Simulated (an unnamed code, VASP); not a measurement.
# Ru in VASP and in the unnamed code

```
CELL_PARAMETERS angstrom
2.72116 0.00000 0.00000
0.00000 4.29600 0.00000
0.00000 0.00000 19.14210
ATOMIC_POSITIONS crystal
Ru 0.00000 0.75000 0.42562
Ru 0.50000 0.25000 0.45897
Ru 0.50000 0.75000 0.54103
Ru 0.00000 0.25000 0.57438
```

Alike in both runs: functional PBE; k mesh 12 × 8 × 1; occupations fermi-dirac, width 0.1 eV; no spin polarisation.

The unnamed code relaxed the structure, and its values are those at the end. VASP's run is a single point on that final structure, the one shown.

|  | VASP | unnamed code |
| --- | --- | --- |
| version | VASP 6.6.1 | unnamed code |
| potentials or method | VASP PAW PBE potentials, release 64 (Ru_pv) | PAW with the unnamed code's default frozen-core files, scalar-relativistic |
| plane-wave cutoff (eV) | 520 | 420 |
| valence electrons in the cell | 56 | 64 |

|  | VASP | unnamed code | unnamed code less VASP |
| --- | --- | --- | --- |
| rms of the force components (eV/Å) | 0.007 | 0.000 | -0.0069 |

VASP's potentials hold 56 valence electrons a cell and the unnamed code's 64, so a difference there can come from the potentials and not from the codes. The unnamed code's warnings: stress scf threshold loose.

Time and hardware:

- unnamed code: 53 s of wall time on 1 thread of an Intel Xeon 6975P-C (Granite Rapids), started by `dft run input.yaml --threads 1 --pin off --max-ram 3584MiB --backend cpu --events-out ev --progress --plain --runs-dir out`.

Each time is that of a single run on a shared host, so it is rough. The unnamed code's time covers its whole relaxation, of 5 steps. The unnamed code was a development build. These times show the scale of the cost.
